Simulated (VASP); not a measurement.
A run of VASP 6.6.1:

File INCAR:

```
ALGO = Normal ; EDIFF = 1E-6
ENCUT = 500 ; GGA = PS
GGA_COMPAT = F ; ISIF = 2
ISMEAR = 1 ; LASPH = T
LCHARG = T ; LELF = T
LREAL = F ; LVHAR = T
LWAVE = F ; NBANDS = 20
NELM = 120 ; PREC = Accurate
SIGMA = 0.5
```

Contents of KPOINTS:

```
k-points
0
Gamma
  6 6 6
```

Contents of POSCAR:

```
MoS2
1.0
    1.5965300489      0.9217570535      6.0772313985
   -1.5965300489      0.9217570535      6.0772313985
    0.0000000000     -1.8435141070      6.0772313985
Mo S
1 2
Direct
    0.0000000000      0.0000000000      0.0000000000
    0.2474267338      0.2474267338      0.2474267338
    0.7525732662      0.7525732662      0.7525732662
```

Potentials or basis: VASP PAW PBE potentials, release 64 (Mo_sv, S).

Run with:

```console
$ cat potpaw_PBE.64/Mo_sv/POTCAR potpaw_PBE.64/S/POTCAR > POTCAR
$ mpirun -np 1 vasp_std > vasp.out
```

Hardware: 1 thread of Intel Xeon 8481C, on a shared host.

**Question.** Estimate the wall time of this run.

**Answer.** It took 78 s on 1 thread of Intel Xeon 8481C (shared host), peak memory 0.31 GiB. Counts: scf iterations 14, k points 32.
